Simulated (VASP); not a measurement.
# Ag in VASP: further runs, part 2 of 2

VASP 6.6.1.

### Step 3. Single point, PBE

The input, INCAR:

```
PREC = Accurate ; ENCUT = 400
EDIFF = 1E-6 ; ISMEAR = 0
SIGMA = 0.1 ; LREAL = False
LASPH = True ; NELM = 120
ALGO = Normal ; ISIF = 2
LWAVE = False ; LCHARG = True
LDIPOL = True ; IDIPOL = 3
DIPOL = 0.5 0.5 0.499 ; GGA = PE
LELF = True ; LVHAR = True
LVACPOTAV = True ; NBANDS = 102
GGA_COMPAT = False ; NELMDL = -8
```

The input, KPOINTS:

```
Automatic mesh
0
Gamma
  6 6 1
```

The input, POSCAR:

```
Ag
1.0
    5.8649961986      0.0000000000      0.0000000000
   -2.9324980993      5.0792357011      0.0000000000
    0.0000000000      0.0000000000     24.1831240149
Ag
16
Direct
    0.3333333333      0.1666666667      0.3514847790
    0.3333333333      0.6666666667      0.3514847790
    0.8333333333      0.1666666667      0.3514847790
    0.8333333333      0.6666666667      0.3514847790
    0.6666666667      0.3333333333      0.4504949263
    0.6666666667      0.8333333333      0.4504949263
    0.1666666667      0.3333333333      0.4504949263
    0.1666666667      0.8333333333      0.4504949263
    0.0000000000      0.5000000000      0.5479510446
    0.0000000000      0.0000000000      0.5479510446
    0.5000000000      0.5000000000      0.5479510446
    0.5000000000      0.0000000000      0.5479510446
    0.3333333333      0.6666666667      0.6462556235
    0.3333333333      0.1666666667      0.6462556235
    0.8333333333      0.6666666667      0.6462556235
    0.8333333333      0.1666666667      0.6462556235
```

Potentials or basis: VASP PAW PBE potentials, release 64 (Ag).

Started as:

```console
$ cat potpaw_PBE.64/Ag/POTCAR > POTCAR
$ mpirun -np 1 vasp_std > vasp.out
```

OUTCAR:

```text
PREC = Accurate
   ENCUT = 400
   EDIFF = 1E-6
   ISMEAR = 0
   LREAL = False
   LASPH = True
   NELM = 120
   ISIF = 2
   GGA = PE
   NELMDL = -8

 ion  position               nearest neighbor table
   1  0.333  0.167  0.351-   7 2.93   5 2.93   8 2.93   3 2.93   3 2.93   2 2.93   2 2.93   4 2.93
                             4 2.93
   2  0.333  0.667  0.351-   8 2.93   6 2.93   7 2.93   4 2.93   4 2.93   3 2.93   1 2.93   1 2.93
                             3 2.93
   3  0.833  0.167  0.351-   5 2.93   7 2.93   6 2.93   1 2.93   1 2.93   2 2.93   4 2.93   4 2.93
                             2 2.93
   4  0.833  0.667  0.351-   6 2.93   8 2.93   5 2.93   2 2.93   2 2.93   1 2.93   3 2.93   3 2.93
                             1 2.93
   5  0.667  0.333  0.450-   9 2.90  12 2.90  11 2.90   3 2.93   1 2.93   4 2.93   7 2.93   7 2.93
                             6 2.93   6 2.93   8 2.93   8 2.93
   6  0.667  0.833  0.450-  10 2.90  11 2.90  12 2.90   4 2.93   2 2.93   3 2.93   8 2.93   8 2.93
                             7 2.93   5 2.93   5 2.93   7 2.93
   7  0.167  0.333  0.450-  11 2.90  10 2.90   9 2.90   1 2.93   3 2.93   2 2.93   5 2.93   5 2.93
                             6 2.93   8 2.93   8 2.93   6 2.93
   8  0.167  0.833  0.450-  12 2.90   9 2.90  10 2.90   2 2.93   4 2.93   1 2.93   6 2.93   6 2.93
                             5 2.93   7 2.93   7 2.93   5 2.93
   9  0.000  0.500  0.548-   5 2.90   8 2.90   7 2.90  13 2.92  16 2.92  15 2.92  11 2.93  11 2.93
[... 22 lines left out ...]
 A1 = (   5.8649961986,   0.0000000000,   0.0000000000)
 A2 = (  -2.9324980993,   5.0792357011,   0.0000000000)
 A3 = (   0.0000000000,   0.0000000000,  24.1831240149)

Analysis of symmetry for initial positions (statically):
=====================================================================
 Subroutine PRICEL returns following result:

  LATTYP: Found a hexagonal cell.
 ALAT       =     2.9324980993
 C/A-ratio  =     8.2465949494

  Lattice vectors:

 A1 = (   2.9324980993,   0.0000000000,   0.0000000000)
 A2 = (  -1.4662490497,   2.5396178505,   0.0000000000)
 A3 = (   0.0000000000,   0.0000000000,  24.1831240149)

   4 primitive cells build up your supercell.

 Routine SETGRP: Setting up the symmetry group for a
 hexagonal supercell.

 Subroutine GETGRP returns: Found  6 space group operations
 (whereof  6 operations were pure point group operations)
 out of a pool of 24 trial point group operations.

The static configuration has the point symmetry C_3v.

Analysis of symmetry for dynamics (positions and initial velocities):
=====================================================================
 Subroutine PRICEL returns following result:

  LATTYP: Found a hexagonal cell.
 ALAT       =     2.9324980993
 C/A-ratio  =     8.2465949494

  Lattice vectors:

 A1 = (   2.9324980993,   0.0000000000,   0.0000000000)
 A2 = (  -1.4662490497,   2.5396178505,   0.0000000000)
 A3 = (   0.0000000000,   0.0000000000,  24.1831240149)

   4 primitive cells build up your supercell.

 Routine SETGRP: Setting up the symmetry group for a
 hexagonal supercell.

 Subroutine GETGRP returns: Found  6 space group operations
 (whereof  6 operations were pure point group operations)
 out of a pool of 24 trial point group operations.

The dynamic configuration has the point symmetry C_3v.

 Subroutine INISYM returns: Found  6 space group operations
 (whereof  6 operations are pure point group operations),
 and found     4 'primitive' translations

[... 67 lines left out ...]
   ions per type =              16
   NGX,Y,Z   is equivalent  to a cutoff of  11.34, 11.34, 11.00 a.u.
   NGXF,Y,Z  is equivalent  to a cutoff of  22.68, 22.68, 22.00 a.u.
 SYSTEM =  unknown system
   PREC   = accura    normal or accurate (medium, high low for compatibility)
   ISTART =      0    job   : 0-new  1-cont  2-samecut
   ICHARG =      2    charge: 1-file 2-atom 10-const
   ISPIN  =      1    spin polarized calculation?
   LNONCOLLINEAR =      F non collinear calculations
   LSORBIT =      F    spin-orbit coupling
   LASPH  =      T    aspherical Exc in radial PAW
   ENCUT  =  400.0 eV  29.40 Ry    5.42 a.u.   9.56  9.56 39.44*2*pi/ulx,y,z
   NELM   =    120;   NELMIN=  2; NELMDL= -8     # of ELM steps
   EDIFF  = 0.1E-05   stopping-criterion for ELM
   LREAL  =      F    real-space projection
   EDIFFG = 0.1E-04   stopping-criterion for IOM
   NSW    =      0    number of steps for IOM
   IBRION =     -1    ionic relax: 0-MD 1-quasi-New 2-CG
   NFREE  =      0    steps in history (QN), initial steepest desc. (CG)
   ISIF   =      2    stress and relaxation
   ISYM   =      2    0-nonsym 1-usesym 2-fastsym
   POTIM  = 0.5000    time-step for ionic-motion
   TEBEG  =    0.0;   TEEND  =   0.0 temperature during run
   PSTRESS=    0.0 pullay stress
   NELECT =     176.0000    total number of electrons
   NUPDOWN=      -1.0000    fix difference up-down
   EMIN   =  10.00;   EMAX   =-10.00  energy-range for DOS
   EFERMI =   0.00;   METHOD = LEGACY
   ISMEAR =     0;   SIGMA  =   0.10  broadening in eV -4-tet -1-fermi 0-gaus
   EFERMI_NEDOS =   21; number of points for ismear=-14 and -15
   IALGO  =     38    algorithm
   IMIX   =      4    mixing-type and parameters
     AMIX     =   0.40;   BMIX     =  1.00
     AMIX_MAG =   1.60;   BMIX_MAG =  1.00
  volume/ion in A,a.u.               =      45.03       303.85
  Fermi-wavevector in a.u.,A,eV,Ry     =   1.023418  1.933979 14.250519  1.047384
  Thomas-Fermi vector in A             =   2.157150
   LORBIT       =      0    0 simple, 1 ext, 2 COOP (PROOUT), +10 PAW based schemes
   GGA     = PE    functional components
   LHFCALC =     F    Hartree Fock is set to
   AEXX    =    0.0000 exact exchange contribution
   IVDW    =     0    specifies the selected vdW correction
   LEPSILON=     F    determine dielectric tensor
   LRPA    =     F    only Hartree local field effects (RPA)
 non-spin polarized calculation
 Gauss-broadening in eV      SIGMA  =   0.10
  energy-cutoff  :      400.00
  volume of cell :      720.41
 maximum number of plane-waves:     13219
 NGX is ok and might be reduce to    40

 dipolmoment           0.000000      0.000000      0.000632 electrons x Angstroem

 number of electron     176.0000016 magnetization

 dipolmoment           0.000000      0.000000     -0.001103 electrons x Angstroem

 Free energy of the ion-electron system (eV)
  ---------------------------------------------------
  ext. energy  EPLUGINS =         0.00000000
  ---------------------------------------------------
  free energy    TOTEN  =       -40.79356735 eV

  energy without entropy =      -40.77442212  energy(sigma->0) =      -40.78399473

 E-fermi :   0.4274     XC(G=0):  -5.4059

 val. band max:        0.4141224737   @ k =   0.3333   0.0000   0.0000
 cond. band min:       0.5982993626   @ k =   0.0000   0.0000   0.0000
 fundamental gap:      0.1841768890
 Fermi energy:         0.4273913310

 k-point     1 :       0.0000    0.0000    0.0000
  band No.  band energies     occupation
      1      -6.6808      2.00000
      2      -5.8126      2.00000
      3      -5.5778      2.00000
      4      -5.5778      2.00000
      5      -5.5778      2.00000
      6      -5.5734      2.00000
[... 710 lines left out ...]
     99       4.6223      0.00000
    100       4.6250      0.00000
 [bands above 100 left out]

------------------------ aborting loop because EDIFF is reached ----------------------------------------

  FORCE on cell =-STRESS in cart. coord.  units (eV):
  Direction    XX          YY          ZZ          XY          YZ          ZX
  --------------------------------------------------------------------------------------
  -------------------------------------------------------------------------------------
  Total       -3.5459057     -3.5459057     -1.2453760      0.0000000      0.0000000      0.0000000
  in kB       -7.8860452     -7.8860452     -2.7696989      0.0000000      0.0000000      0.0000000
  external PRESSURE =      -6.1805964 kB  Pullay stress =       0.0000000 kB

 VOLUME and BASIS-vectors are now :
 -----------------------------------------------------------------------------
  energy-cutoff  :      400.00
  volume of cell :      720.41
      direct lattice vectors                 reciprocal lattice vectors
     5.864996199  0.000000000  0.000000000     0.170503094  0.098440007  0.000000000
    -2.932498099  5.079235701  0.000000000     0.000000000  0.196880015  0.000000000
     0.000000000  0.000000000 24.183124015     0.000000000  0.000000000  0.041351150

 POSITION                                       TOTAL-FORCE (eV/Angst)
 -----------------------------------------------------------------------------------
      1.46625      0.84654      8.50000         0.000000      0.000000      0.045949
     -0.00000      3.38616      8.50000         0.000000      0.000000      0.045949
      4.39875      0.84654      8.50000         0.000000      0.000000      0.045949
      2.93250      3.38616      8.50000        -0.000000      0.000000      0.045949
      2.93250      1.69308     10.89437        -0.000000     -0.000000     -0.046235
      1.46625      4.23270     10.89437        -0.000000     -0.000000     -0.046235
[... 8 lines left out ...]
      2.93250      3.38616     15.62848        -0.000000     -0.000000     -0.005402
      4.39875      0.84654     15.62848         0.000000      0.000000     -0.005402
 -----------------------------------------------------------------------------------
    total drift:                                0.000001     -0.000002     -0.000014

  FREE ENERGIE OF THE ION-ELECTRON SYSTEM (eV)
  ---------------------------------------------------
  free  energy   TOTEN  =       -40.7935673493 eV

  energy  without entropy=      -40.7744221158  energy(sigma->0) =      -40.78399473

 vacuum level on the upper side and lower side of the slab         4.897         4.904
```

It took 15 min on 1 thread of Oxide Virtual Turin-like, shared host; peak memory 0.6 GiB.

What came out:

```
Free energy            : -40.7936 eV
Largest force          : 0.046 eV/Å
Band gap on the k mesh : zero (bands 88 and 89 overlap by 1.20 eV)
```

Forces in eV/Å, atoms in the order of the input:
```
Ag   0.000  0.000  0.046
Ag   0.000  0.000  0.046
Ag   0.000  0.000  0.046
Ag   0.000  0.000  0.046
Ag   0.000  0.000 -0.046
Ag   0.000  0.000 -0.046
Ag   0.000  0.000 -0.046
Ag   0.000  0.000 -0.046
Ag   0.000  0.000  0.006
Ag   0.000  0.000  0.006
Ag   0.000  0.000  0.006
Ag   0.000  0.000  0.006
Ag   0.000  0.000 -0.005
Ag   0.000  0.000 -0.005
Ag   0.000  0.000 -0.005
Ag   0.000  0.000 -0.005
```

Levels at points of the mesh, in eV from the Fermi level:
```csv
k point,band 85,band 86,band 87,band 88,band 89,band 90,band 91,band 92
"(0.00, 0.00, 0.00)",0.17,0.17,0.17,0.36,0.90,0.90,0.90,1.38
"(0.50, 0.00, 0.00)",-1.38,-1.38,-0.35,-0.35,0.43,0.43,0.85,0.85
```

The gap in the log of VASP goes by the Fermi energy; the results here count the filled bands.